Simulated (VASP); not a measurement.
Here is a VASP 6.6.1 calculation.

INCAR

```
  PREC = Accurate
  ENCUT = 520
  EDIFF = 1E-6
  ISMEAR = 0
  SIGMA = 0.1
  LREAL = False
  LASPH = True
  NELM = 80
  ALGO = Normal
  ISIF = 2
  LWAVE = False
  LCHARG = False
  LDIPOL = True
  IDIPOL = 3
  DIPOL = 0.5 0.5 0.500
  GGA = PS
  IBRION = 2
  NSW = 80
  EDIFFG = -0.02
  KPAR = 4
```

The input KPOINTS:

```
regular mesh
0
Gamma
  12 9 1
```

The input POSCAR:

```
Al
1.0
    2.8394492333      0.0000000000      0.0000000000
    0.0000000000      4.0155876154      0.0000000000
    0.0000000000      0.0000000000     27.7775215498
Al
10
Direct
    0.5000000000      0.5000000000      0.2700024906
    0.0000000000      0.0000000000      0.3211130482
    0.5000000000      0.5000000000      0.3722236059
    0.0000000000      0.0000000000      0.4233341635
    0.5000000000      0.5000000000      0.4744447212
    0.0000000000      0.0000000000      0.5255552788
    0.5000000000      0.5000000000      0.5766658365
    0.0000000000      0.0000000000      0.6277763941
    0.5000000000      0.5000000000      0.6788869518
    0.0000000000      0.0000000000      0.7299975094
```

Potentials or basis: VASP PAW PBE potentials, release 64 (Al).

The run is started by

```sh
$ cat potpaw_PBE.64/Al/POTCAR > POTCAR
$ mpirun -np 4 vasp_std > vasp.out
```

Problem. What does it give for the energy gained by relaxing?

Solution. 2.6 meV/atom.

Problem. What does it give for the band gap on the k mesh?

Solution. Zero (bands 15 and 16 overlap by 3.12 eV).

Forces in eV/Å, atoms in the order of the input:
```
Al   0.000  0.000 -0.015
Al   0.000  0.000 -0.008
Al   0.000  0.000  0.000
Al   0.000  0.000 -0.009
Al   0.000  0.000  0.002
Al   0.000  0.000 -0.002
Al   0.000  0.000  0.009
Al   0.000  0.000  0.000
Al   0.000  0.000  0.008
Al   0.000  0.000  0.015
```

Caveat: the PAW data sets were made with another functional, which shifts forces and pressure a little.

The PBEsol relaxation behind this (10 atoms in its input) took 11 min of wall time on 4 MPI ranks of AMD EPYC 7R43 (Zen 3). The host was shared, so the time is rough.
